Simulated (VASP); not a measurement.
Wanted: the native input for a VASP 6.6.1 run.

```
Task                   : single point
Functional             : PBE
Potentials or basis    : VASP PAW PBE potentials, release 64 (Cr_pv)
Cutoff                 : 520 eV
k mesh                 : 22 × 22 × 22
Occupations            : gaussian, width 0.05 eV
Spin                   : no spin polarisation
Dipole correction      : no
Further INCAR settings : ALGO = Fast; EDIFF = 1e-06; NBANDS = 12
```

The structure of Cr lies in POSCAR:

```
Cr
1.0
   -1.4335418247      1.4335418247      1.4335418247
    1.4335418247     -1.4335418247      1.4335418247
    1.4335418247      1.4335418247     -1.4335418247
Cr
1
Direct
    0.0000000000      0.0000000000      0.0000000000
```

This cell differs from its parent crystal: volume scaled by 1.020.

The input as run:

INCAR

```
SYSTEM = Cr
PREC = Accurate
ENCUT = 520
EDIFF = 1E-6
ISMEAR = 0
SIGMA = 0.05
LREAL = .FALSE.
LASPH = .TRUE.
NELM = 100
ALGO = Fast
ISIF = 2
LWAVE = .FALSE.
LCHARG = .FALSE.
GGA = PE
NBANDS = 12
```

KPOINTS

```
Automatic mesh
0
G
  22 22 22
  0 0 0
```

Potentials or basis: VASP PAW PBE potentials, release 64 (Cr_pv).

Launch:

```console
$ cat potpaw_PBE.64/Cr_pv/POTCAR > POTCAR
$ mpirun -np 1 vasp_std > vasp.out
```

It gave:

```
Pressure               : -5.1 GPa
Band gap on the k mesh : zero (band 6 reaches 13.06 eV, above the bottom of band 7 at 9.80 eV)
```

Caveat: the run has no spin polarisation.

Run time: 17 s on 1 thread of Intel(R) Xeon(R) 6975P-C (Granite Rapids), on a shared host, peak memory 0.15 GiB.
